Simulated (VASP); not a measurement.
# Pb (Fm-3m) in VASP: further runs

Aim: see how the results for Pb move with the level of theory and the settings. Levels: PBE0, TPSS. Tasks: single point.

All numbers are computed with VASP 6.6.1; they aren't measurements. Logs are shortened: lines on timing, memory, paths and dates and some standing lists are left out, and cuts for length are marked.

### 1 The cell of the first run

It takes space group Fm-3m (No. 225, cubic). The conventional cell has a = 4.950 Å, b = 4.950 Å, c = 4.950 Å, α = 90.00°, β = 90.00°, γ = 90.00°. Pb (site symmetry m-3m) has 12 Pb at 3.50 Å within 4.6 Å.

### 2 Single point, PBE0, non-collinear spin, zero start, spin-orbit coupling

POSCAR

```
Pb
1.0
    0.0000000000      2.4750200000      2.4750200000
    2.4750200000      0.0000000000      2.4750200000
    2.4750200000      2.4750200000      0.0000000000
Pb
1
Direct
    0.0000000000      0.0000000000      0.0000000000
```

INCAR.step1

```
SYSTEM = Pb
ALGO = Normal
EDIFF = 1E-5
ENCUT = 520
GGA = PE
GGA_COMPAT = .False.
ISIF = 2
ISMEAR = -1
KPAR = 4
LASPH = .True.
LCHARG = .False.
LORBIT = 11
LORBMOM = .True.
LREAL = .False.
LSORBIT = .True.
LWAVE = .True.
MAGMOM = 0 0 0
NBANDS = 25
NELM = 150
PREC = Accurate
SIGMA = 0.05
```

INCAR.step2

```
SYSTEM = Pb
AEXX = 0.25
ALGO = Normal
EDIFF = 1E-6
ENCUT = 520
GGA = PE
GGA_COMPAT = .False.
ISIF = 2
ISMEAR = -1
ISTART = 1
KPAR = 4
LASPH = .True.
LCHARG = .False.
LHFCALC = .True.
LORBIT = 11
LORBMOM = .True.
LREAL = .False.
LSORBIT = .True.
LWAVE = .False.
MAGMOM = 0 0 0
NBANDS = 25
NELM = 150
PREC = Accurate
PRECFOCK = Normal
SIGMA = 0.05
```

KPOINTS

```
k-points
0
Gamma
  7 7 7
  0 0 0
```

Potentials or basis: VASP PAW PBE potentials, release 64 (Pb_d).

Started as:

```
$ cat potpaw_PBE.64/Pb_d/POTCAR > POTCAR
$ cp INCAR.step1 INCAR
$ mpirun -np 4 vasp_ncl > vasp.out
$ cp INCAR.step2 INCAR
$ mpirun -np 4 vasp_ncl > vasp.out
```

OUTCAR:

```text
SYSTEM = Pb
   AEXX = 0.25
   EDIFF = 1E-6
   ENCUT = 520
   GGA = PE
   ISIF = 2
   ISMEAR = -1
   ISTART = 1
   LASPH = .True.
   LHFCALC = .True.
   LORBIT = 11
   LREAL = .False.
   LSORBIT = .True.
   NELM = 150
   PREC = Accurate
   PRECFOCK = Normal

 ion  position               nearest neighbor table
   1  0.000  0.000  0.000-

  LATTYP: Found a face centered cubic cell.
 ALAT       =     4.9500400000

  Lattice vectors:

 A1 = (   0.0000000000,   2.4750200000,   2.4750200000)
 A2 = (   2.4750200000,   0.0000000000,   2.4750200000)
 A3 = (   2.4750200000,   2.4750200000,   0.0000000000)

Analysis of symmetry for initial positions (statically):
=====================================================================
 Subroutine PRICEL returns:
 Original cell was already a primitive cell.

 Routine SETGRP: Setting up the symmetry group for a
 face centered cubic supercell.

 Subroutine GETGRP returns: Found 48 space group operations
 (whereof 48 operations were pure point group operations)
 out of a pool of 48 trial point group operations.

The static configuration has the point symmetry O_h .

Analysis of symmetry for dynamics (positions and initial velocities):
=====================================================================
 Subroutine PRICEL returns:
 Original cell was already a primitive cell.

 Routine SETGRP: Setting up the symmetry group for a
 face centered cubic supercell.

 Subroutine GETGRP returns: Found 48 space group operations
 (whereof 48 operations were pure point group operations)
 out of a pool of 48 trial point group operations.

The dynamic configuration has the point symmetry O_h .

Analysis of structural, dynamic, and magnetic symmetry:
=====================================================================
 Subroutine PRICEL returns:
 Original cell was already a primitive cell.

 Routine SETGRP: Setting up the symmetry group for a
 face centered cubic supercell.

 Subroutine GETGRP returns: Found 48 space group operations
 (whereof 48 operations were pure point group operations)
 out of a pool of 48 trial point group operations.

The overall configuration has the point symmetry O_h .

 Subroutine INISYM returns: Found 48 space group operations
 (whereof 48 operations are pure point group operations),
 and found     1 'primitive' translations

[... 151 lines left out ...]
 Fermi energy:         6.8837421297

 k-point     1 :       0.0000    0.0000    0.0000
  band No.  band energies     occupation
      1     -13.6742      1.00000
      2     -13.6742      1.00000
      3     -13.6742      1.00000
      4     -13.6742      1.00000
      5     -11.0639      1.00000
      6     -11.0639      1.00000
[... 549 lines left out ...]
     24      21.7847      0.00000
     25      22.2119      0.00000

------------------------ aborting loop because EDIFF is reached ----------------------------------------

  FORCE on cell =-STRESS in cart. coord.  units (eV):
  Direction    XX          YY          ZZ          XY          YZ          ZX
  --------------------------------------------------------------------------------------
  -------------------------------------------------------------------------------------
  Total        0.2643825      0.2643825      0.2643825      0.0000000      0.0000000      0.0000000
  in kB       13.9693813     13.9693813     13.9693813      0.0000000      0.0000000      0.0000000
  external PRESSURE =      13.9693813 kB  Pullay stress =       0.0000000 kB

 VOLUME and BASIS-vectors are now :
 -----------------------------------------------------------------------------
  energy-cutoff  :      520.00
  volume of cell :       30.32
      direct lattice vectors                 reciprocal lattice vectors
     0.000000000  2.475020000  2.475020000    -0.202018570  0.202018570  0.202018570
     2.475020000  0.000000000  2.475020000     0.202018570 -0.202018570  0.202018570
     2.475020000  2.475020000  0.000000000     0.202018570  0.202018570 -0.202018570

 POSITION                                       TOTAL-FORCE (eV/Angst)
 -----------------------------------------------------------------------------------
      0.00000      0.00000      0.00000         0.000000      0.000000     -0.000000
 -----------------------------------------------------------------------------------
    total drift:                                0.000000     -0.000000      0.000000

  FREE ENERGIE OF THE ION-ELECTRON SYSTEM (eV)
  ---------------------------------------------------
  free  energy   TOTEN  =        -5.0902693775 eV

  energy  without entropy=       -5.0875820808  energy(sigma->0) =       -5.08892573

 orbital moment (x)

 # of ion     p       d       tot
 ----------------------------------------
  1         0.000  -0.000   0.000
 ----------------------------------------
            0.000  -0.000   0.000

 orbital moment (y)

 # of ion     p       d       tot
 ----------------------------------------
  1         0.000  -0.000   0.000
 ----------------------------------------
            0.000  -0.000   0.000

 orbital moment (z)

 # of ion     p       d       tot
 ----------------------------------------
  1         0.000  -0.000   0.000
 ----------------------------------------
            0.000  -0.000   0.000

 Spin-Orbit-Coupling matrix elements

 Ion:    1  E_soc:     -1.0990899
 l=   1
     0.0000000    -0.1182611    -0.1182611
    -0.1182611     0.0000000    -0.1182611
    -0.1182611    -0.1182611     0.0000000
 l=   2
     0.0000000    -0.0130383     0.0000000    -0.0130383    -0.0518822
    -0.0130383     0.0000000    -0.0389117    -0.0130383    -0.0129705
     0.0000000    -0.0389117     0.0000000    -0.0389117     0.0000000
    -0.0130383    -0.0130383    -0.0389117     0.0000000    -0.0129705
    -0.0518822    -0.0129705     0.0000000    -0.0129705     0.0000000
 l=   3
     0.0000000     0.0000000     0.0000000     0.0000000     0.0000000     0.0000000     0.0000000
     0.0000000     0.0000000     0.0000000     0.0000000     0.0000000     0.0000000     0.0000000
     0.0000000     0.0000000     0.0000000     0.0000000     0.0000000     0.0000000     0.0000000
     0.0000000     0.0000000     0.0000000     0.0000000     0.0000000     0.0000000     0.0000000
     0.0000000     0.0000000     0.0000000     0.0000000     0.0000000     0.0000000     0.0000000
     0.0000000     0.0000000     0.0000000     0.0000000     0.0000000     0.0000000     0.0000000
     0.0000000     0.0000000     0.0000000     0.0000000     0.0000000     0.0000000     0.0000000

 total charge

# of ion       s       p       d       tot
------------------------------------------
    1        1.426   0.753   9.813  11.992

 magnetization (x)

# of ion       s       p       d       tot
------------------------------------------
    1       -0.000  -0.000   0.000  -0.000

 magnetization (y)

# of ion       s       p       d       tot
------------------------------------------
    1        0.000  -0.000  -0.000  -0.000

 magnetization (z)

# of ion       s       p       d       tot
------------------------------------------
    1        0.000  -0.000   0.000  -0.000
```

OUTCAR.step1:

```text
SYSTEM = Pb
   EDIFF = 1E-5
   ENCUT = 520
   GGA = PE
   ISIF = 2
   ISMEAR = -1
   LASPH = .True.
   LORBIT = 11
   LREAL = .False.
   LSORBIT = .True.
   NELM = 150
   PREC = Accurate

[... 839 lines left out ...]

 total charge

# of ion       s       p       d       tot
------------------------------------------
    1        1.403   0.759   9.810  11.973

 magnetization (x)

# of ion       s       p       d       tot
------------------------------------------
    1       -0.000  -0.000  -0.000  -0.000

 magnetization (y)

# of ion       s       p       d       tot
------------------------------------------
    1        0.000   0.000  -0.000   0.000

 magnetization (z)

# of ion       s       p       d       tot
------------------------------------------
    1        0.000  -0.000   0.000   0.000
```

OSZICAR.step1:

```text
N       E                     dE             d eps       ncg     rms          rms(c)
DAV:   1     0.150517377377E+03    0.15052E+03   -0.67467E+03  1000   0.134E+03
DAV:   2     0.789308214569E+01   -0.14262E+03   -0.13699E+03  1008   0.367E+02
DAV:   3    -0.368809095889E+01   -0.11581E+02   -0.11446E+02  1218   0.127E+02
DAV:   4    -0.409370848091E+01   -0.40562E+00   -0.40537E+00  1265   0.251E+01
DAV:   5    -0.411576871895E+01   -0.22060E-01   -0.22059E-01  1549   0.540E+00    0.515E-01
DAV:   6    -0.410959595516E+01    0.61728E-02   -0.97123E-03  1396   0.167E+00    0.246E-01
DAV:   7    -0.410761112176E+01    0.19848E-02   -0.28708E-03  1410   0.865E-01    0.199E-01
DAV:   8    -0.410749478910E+01    0.11633E-03   -0.12907E-04  1434   0.131E-01    0.325E-02
DAV:   9    -0.410744740783E+01    0.47381E-04   -0.64027E-05  1287   0.142E-01    0.494E-03
DAV:  10    -0.410744362097E+01    0.37869E-05   -0.81441E-07   854   0.152E-02
   1 F= -.41074436E+01 E0= -.41060076E+01  d E =-.287211E-02  mag=     0.0000     0.0000    -0.0000
```

Wall time 37 min (4 MPI ranks of Intel Xeon Platinum 8488C (Sapphire Rapids), shared host); peak memory 0.26 GiB.

Results:

- Free energy: -5.0903 eV
- Pressure: 1.4 GPa
- Net moment: 0.00 μB per cell
- Valence electrons inside the program's atomic spheres: Pb 11.99

Moments on the atoms (μB; x, y, z):
```
Pb  0.00 0.00 0.00
```

Caveat: the PAW data sets were made with another functional, which shifts forces and pressure a little.

(Part 1 of 2 ends here.)
